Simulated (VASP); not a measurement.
# ZnCd2Se3 (P-3m1) in VASP: relaxation of cell and atoms with PBE

Aim: the relaxation of cell and atoms of ZnCd2Se3 with PBE.

Everything below comes from runs of VASP 6.6.1. Logs are shortened: lines on timing, memory, paths and dates and some standing lists are left out, and cuts for length are marked.

## (1) The cell of the first run

The structure is trigonal, space group P-3m1 (No. 164). Conventional cell: a = 3.965 Å, b = 3.965 Å, c = 9.771 Å, α = 90.00°, β = 90.00°, γ = 120.00°. Within 3.6 Å of Zn (site symmetry -3m) lie 6 Se at 2.72 Å. Within 3.7 Å of Cd (site symmetry 3m) lie 6 Se at 2.84 to 2.87 Å. Within 3.7 Å of Se (site symmetry -3m) lie 6 Cd at 2.84 Å. Se (site symmetry 3m) has 3 Zn at 2.72 Å and 3 Cd at 2.87 Å and 3 Se at 3.73 Å within 3.8 Å.

The cell was generated, and may not be a known phase.

## (2) Relaxation of cell and atoms, PBE

INCAR reads:

```
SYSTEM = ZnCd2Se3
PREC     = Accurate       ! precision mode
ENCUT    = 600            ! plane-wave cutoff, eV
EDIFF    = 1E-7           ! SCF threshold, eV
ISMEAR   = 0              ! smearing method
SIGMA    = 0.1            ! smearing width, eV
LREAL    = .False.        ! projectors in reciprocal space
LASPH    = .True.         ! aspherical terms in the spheres
NELM     = 80             ! most SCF steps
ALGO     = Normal         ! electronic algorithm
ISIF     = 3              ! what is computed and relaxed
LWAVE    = .False.        ! write WAVECAR
LCHARG   = .False.        ! write CHGCAR
GGA      = PE             ! functional
IBRION   = 2              ! ionic algorithm
NSW      = 100            ! ionic steps
EDIFFG   = -0.01          ! ionic threshold
```

KPOINTS reads:

```
regular mesh
0
Gamma
  12 12 4
  0 0 0
```

POSCAR reads:

```
ZnCd2Se3
1.0
    3.9649377246      0.0000000000      0.0000000000
   -1.9824688623      3.4337367940      0.0000000000
    0.0000000000      0.0000000000      9.7709473342
Zn Cd Se
1 2 3
Direct
    0.0000000000      0.0000000000      0.0000000000
    0.3333333333      0.6666666667      0.6727101012
    0.6666666667      0.3333333333      0.3272898988
    0.0000000000      0.0000000000      0.5000000000
    0.3333333333      0.6666666667      0.1509001439
    0.6666666667      0.3333333333      0.8490998561
```

Potentials or basis: VASP PAW PBE potentials, release 64 (Zn, Cd, Se).

Launch:

```bash
cat potpaw_PBE.64/Zn/POTCAR potpaw_PBE.64/Cd/POTCAR potpaw_PBE.64/Se/POTCAR > POTCAR
mpirun -np 1 vasp_std > vasp.out
```

OUTCAR:

```text
SYSTEM = ZnCd2Se3
   PREC = Accurate
   ENCUT = 600
   EDIFF = 1E-7
   ISMEAR = 0
   LREAL = .False.
   LASPH = .True.
   NELM = 80
   ISIF = 3
   GGA = PE
   IBRION = 2
   NSW = 100
   EDIFFG = -0.01

 ion  position               nearest neighbor table
   1  0.000  0.000  0.000-   5 2.72   6 2.72   6 2.72   5 2.72   6 2.72   5 2.72
   2  0.333  0.667  0.673-   4 2.84   4 2.84   4 2.84   6 2.87   6 2.87   6 2.87
   3  0.667  0.333  0.327-   4 2.84   4 2.84   4 2.84   5 2.87   5 2.87   5 2.87
   4  0.000  0.000  0.500-   2 2.84   3 2.84   3 2.84   2 2.84   3 2.84   2 2.84
   5  0.333  0.667  0.151-   1 2.72   1 2.72   1 2.72   3 2.87   3 2.87   3 2.87
   6  0.667  0.333  0.849-   1 2.72   1 2.72   1 2.72   2 2.87   2 2.87   2 2.87

  LATTYP: Found a hexagonal cell.
 ALAT       =     3.9649377246
 C/A-ratio  =     2.4643381594

  Lattice vectors:

 A1 = (   3.9649377246,   0.0000000000,   0.0000000000)
 A2 = (  -1.9824688623,   3.4337367940,   0.0000000000)
 A3 = (   0.0000000000,   0.0000000000,   9.7709473342)

Analysis of symmetry for initial positions (statically):
=====================================================================
 Subroutine PRICEL returns:
 Original cell was already a primitive cell.

 Routine SETGRP: Setting up the symmetry group for a
 hexagonal supercell.

 Subroutine GETGRP returns: Found 12 space group operations
 (whereof 12 operations were pure point group operations)
 out of a pool of 24 trial point group operations.

The static configuration has the point symmetry D_3d.

Analysis of symmetry for dynamics (positions and initial velocities):
=====================================================================
 Subroutine PRICEL returns:
 Original cell was already a primitive cell.

 Routine SETGRP: Setting up the symmetry group for a
 hexagonal supercell.

 Subroutine GETGRP returns: Found 12 space group operations
 (whereof 12 operations were pure point group operations)
 out of a pool of 24 trial point group operations.

The dynamic configuration has the point symmetry D_3d.

 Subroutine INISYM returns: Found 12 space group operations
 (whereof 12 operations are pure point group operations),
 and found     1 'primitive' translations

----------------------------------------------------------------------------------------

                                     Primitive cell
[... 105 lines left out ...]
   ISIF   =      3    stress and relaxation
   ISYM   =      2    0-nonsym 1-usesym 2-fastsym
   POTIM  = 0.5000    time-step for ionic-motion
   TEBEG  =    0.0;   TEEND  =   0.0 temperature during run
   PSTRESS=    0.0 pullay stress
   NELECT =      54.0000    total number of electrons
   NUPDOWN=      -1.0000    fix difference up-down
   EMIN   =  10.00;   EMAX   =-10.00  energy-range for DOS
   EFERMI =   0.00;   METHOD = LEGACY
   ISMEAR =     0;   SIGMA  =   0.10  broadening in eV -4-tet -1-fermi 0-gaus
   EFERMI_NEDOS =   21; number of points for ismear=-14 and -15
   IALGO  =     38    algorithm
   IMIX   =      4    mixing-type and parameters
     AMIX     =   0.40;   BMIX     =  1.00
     AMIX_MAG =   1.60;   BMIX_MAG =  1.00
  volume/ion in A,a.u.               =      22.17       149.62
  Fermi-wavevector in a.u.,A,eV,Ry     =   1.212158  2.290647 19.991423  1.469328
  Thomas-Fermi vector in A             =   2.347651
   LORBIT       =      0    0 simple, 1 ext, 2 COOP (PROOUT), +10 PAW based schemes
   GGA     = PE    functional components
   LHFCALC =     F    Hartree Fock is set to
   AEXX    =    0.0000 exact exchange contribution
   IVDW    =     0    specifies the selected vdW correction
   LEPSILON=     F    determine dielectric tensor
   LRPA    =     F    only Hartree local field effects (RPA)
 conjugate gradient relaxation of ions
 non-spin polarized calculation
 Gauss-broadening in eV      SIGMA  =   0.10
  energy-cutoff  :      600.00
  volume of cell :      133.03
 maximum number of plane-waves:      4476
   NGX = 15   NGY = 15   NGZ = 39

--------------------------------------- Ionic step        1  -------------------------------------------

 number of electron      53.9999984 magnetization

 Free energy of the ion-electron system (eV)
  ---------------------------------------------------
  ext. energy  EPLUGINS =         0.00000000
  ---------------------------------------------------
  free energy    TOTEN  =       -15.75633821 eV

  energy without entropy =      -15.74642117  energy(sigma->0) =      -15.75137969

------------------------ aborting loop because EDIFF is reached ----------------------------------------

  FORCE on cell =-STRESS in cart. coord.  units (eV):
  Direction    XX          YY          ZZ          XY          YZ          ZX
  --------------------------------------------------------------------------------------
  -------------------------------------------------------------------------------------
  Total        0.1391019      0.1391019      0.2155326      0.0000000      0.0000000      0.0000000
  in kB        1.6753423      1.6753423      2.5958737      0.0000000      0.0000000      0.0000000
  external PRESSURE =       1.9821861 kB  Pullay stress =       0.0000000 kB
[... 147 lines left out ...]
--------------------------------------- Ionic step        5  -------------------------------------------

 number of electron      53.9999986 magnetization

 Free energy of the ion-electron system (eV)
  ---------------------------------------------------
  ext. energy  EPLUGINS =         0.00000000
  ---------------------------------------------------
  free energy    TOTEN  =       -15.75673197 eV

  energy without entropy =      -15.74680532  energy(sigma->0) =      -15.75176864

 E-fermi :   2.5231     XC(G=0): -10.1335

 val. band max:        2.5168843841   @ k =   0.1667   0.1667   0.0000
 cond. band min:       2.5326185813   @ k =   0.0000   0.1667   0.2500
 fundamental gap:      0.0157341973
 Fermi energy:         2.5231254209

 k-point     1 :       0.0000    0.0000    0.0000
  band No.  band energies     occupation
      1     -10.6597      2.00000
      2     -10.0120      2.00000
      3      -9.7990      2.00000
      4      -5.6274      2.00000
      5      -5.6274      2.00000
      6      -5.5403      2.00000
[... 829 lines left out ...]
     31       7.5174      0.00000
     32       7.6614      0.00000

 [... further k-points ...]

------------------------ aborting loop because EDIFF is reached ----------------------------------------

  FORCE on cell =-STRESS in cart. coord.  units (eV):
  Direction    XX          YY          ZZ          XY          YZ          ZX
  --------------------------------------------------------------------------------------
  -------------------------------------------------------------------------------------
  Total        0.0010174      0.0010174     -0.0115887     -0.0000000      0.0000000      0.0000000
  in kB        0.0122173      0.0122173     -0.1391547     -0.0000000      0.0000000      0.0000000
  external PRESSURE =      -0.0382401 kB  Pullay stress =       0.0000000 kB
[... 21 lines left out ...]
  FREE ENERGIE OF THE ION-ELECTRON SYSTEM (eV)
  ---------------------------------------------------
  free  energy   TOTEN  =       -15.7567319742 eV

  energy  without entropy=      -15.7468053153  energy(sigma->0) =      -15.75176864

 reached required accuracy - stopping structural energy minimisation
```

OSZICAR:

```text
N       E                     dE             d eps       ncg     rms          rms(c)
DAV:   1     0.454282561627E+03    0.45428E+03   -0.28124E+04  4416   0.192E+03
DAV:   2     0.224681207824E+02   -0.43181E+03   -0.42257E+03  4568   0.443E+02
DAV:   3    -0.161359746478E+02   -0.38604E+02   -0.37708E+02  5232   0.127E+02
DAV:   4    -0.169644533079E+02   -0.82848E+00   -0.82716E+00  5024   0.174E+01
[... 40 lines left out ...]
DAV:   2    -0.157567904799E+02    0.78373E-04   -0.81275E-04  5320   0.250E-01    0.541E-02
DAV:   3    -0.157567422226E+02    0.48257E-04   -0.41645E-05  5216   0.639E-02    0.268E-02
DAV:   4    -0.157567318900E+02    0.10333E-04   -0.14052E-05  5560   0.361E-02    0.680E-03
DAV:   5    -0.157567319162E+02   -0.26136E-07   -0.24774E-06  5232   0.126E-02    0.341E-03
DAV:   6    -0.157567319742E+02   -0.58074E-07   -0.23314E-07  3640   0.397E-03
   5 F= -.15756732E+02 E0= -.15751769E+02  d E =-.834119E-04
```

CONTCAR:

```text
ZnCd2Se3
   1.00000000000000
     3.9662067227090860   -0.0000000000000000    0.0000000000000000
    -1.9831033613545430    3.4348357785998931   -0.0000000000000000
    -0.0000000000000000    0.0000000000000000    9.7940978923826307
  Zn              Cd              Se
     1     2     3
Direct
     0.0000000000000000    0.0000000000000000    0.0000000000000000
     0.3333333332999970    0.6666666667000030    0.6728850735287183
     0.6666666667000030    0.3333333332999970    0.3271149264712817
     0.0000000000000000    0.0000000000000000    0.5000000000000000
     0.3333333332999970    0.6666666667000030    0.1505232334491956
     0.6666666667000030    0.3333333332999970    0.8494767665508044

  0.00000000E+00  0.00000000E+00  0.00000000E+00
  0.00000000E+00  0.00000000E+00  0.00000000E+00
  0.00000000E+00  0.00000000E+00  0.00000000E+00
  0.00000000E+00  0.00000000E+00  0.00000000E+00
  0.00000000E+00  0.00000000E+00  0.00000000E+00
  0.00000000E+00  0.00000000E+00  0.00000000E+00
```

It took 7.4 min on 1 thread of Intel Xeon 6975P-C (Granite Rapids), shared host; peak memory 0.53 GiB.

What came out:

* Free energy: -15.7567 eV
* Relaxed volume: 22.24 Å³/atom
* Relaxed cell: a = 3.966 Å, b = 3.966 Å, c = 9.794 Å, α = 90.00°, β = 90.00°, γ = 120.00°
* Space group after relaxing (to 0.1 Å): P-3m1 (No. 164)
* Energy gained by relaxing: 0.1 meV/atom
* Ionic steps: 5
* Pressure after relaxing: 0.0 GPa
* Largest force after relaxing: 0.005 eV/Å
* Band gap on the k mesh: zero (bands 27 and 28 overlap by 0.62 eV)

Forces on the atoms (eV/Å):
```
Zn   0.000  0.000  0.000
Cd   0.000  0.000  0.005
Cd   0.000  0.000 -0.005
Se   0.000  0.000  0.000
Se   0.000  0.000 -0.001
Se   0.000  0.000  0.001
```

The path:
| step | energy change (eV) | largest force (eV/Å) | pressure (GPa) | volume (Å³) |
| --- | --- | --- | --- | --- |
| 1 | 0.0000 | 0.0220 | 0.20 | 133.03 |
| 2 | -0.0003 | 0.0144 | -0.05 | 133.56 |
| 3 | -0.0003 | 0.0156 | -0.02 | 133.48 |
| 4 | -0.0004 | 0.0114 | -0.01 | 133.46 |
| 5 | -0.0004 | 0.0045 | 0.00 | 133.43 |

Final structure:
```
CELL_PARAMETERS angstrom
3.96621 0.00000 0.00000
-1.98310 3.43484 0.00000
0.00000 0.00000 9.79410
ATOMIC_POSITIONS crystal
Zn 0.00000 0.00000 0.00000
Cd 0.33333 0.66667 0.67288
Cd 0.66667 0.33333 0.32711
Se 0.00000 0.00000 0.50000
Se 0.33333 0.66667 0.15052
Se 0.66667 0.33333 0.84948
```

Caveat: semilocal functionals underestimate gaps, and a narrow one can read as zero.
